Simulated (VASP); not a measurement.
Na3Cu, 4 atoms in the cell. The cell holds a slab with vacuum, 4 atoms: a = 3.609 Å, b = 3.609 Å, c = 24.894 Å, α = 90.00°, β = 90.00°, γ = 109.47°. 

```yaml
Program: VASP 6.6.1
Task: single point
Functional: PBEsol
Potentials_or_basis: VASP PAW PBE potentials, release 64 (Na_pv, Cu)
Cutoff: 520 eV
k_mesh: 9 × 9 × 1
Occupations: gaussian, width 0.1 eV
Spin: no spin polarisation
Dipole_correction: yes
Further_INCAR_settings: ALGO = Normal; EDIFF = 1e-06; NBANDS = 24; NELMDL = -8
```

Potentials or basis: VASP PAW PBE potentials, release 64 (Na_pv, Cu).

Launch:

```sh
$ cat potpaw_PBE.64/Na_pv/POTCAR potpaw_PBE.64/Cu/POTCAR > POTCAR
$ mpirun -np 1 vasp_std > vasp.out
```

Hardware: 1 thread of Intel Xeon 8259CL, on a shared host.

Problem. How long does it take, and how much memory?

Solution. Wall time 8.9 min on 1 thread of Intel Xeon 8259CL, on a shared host, peak memory 0.48 GiB. Counts: scf iterations 26, k points 25.
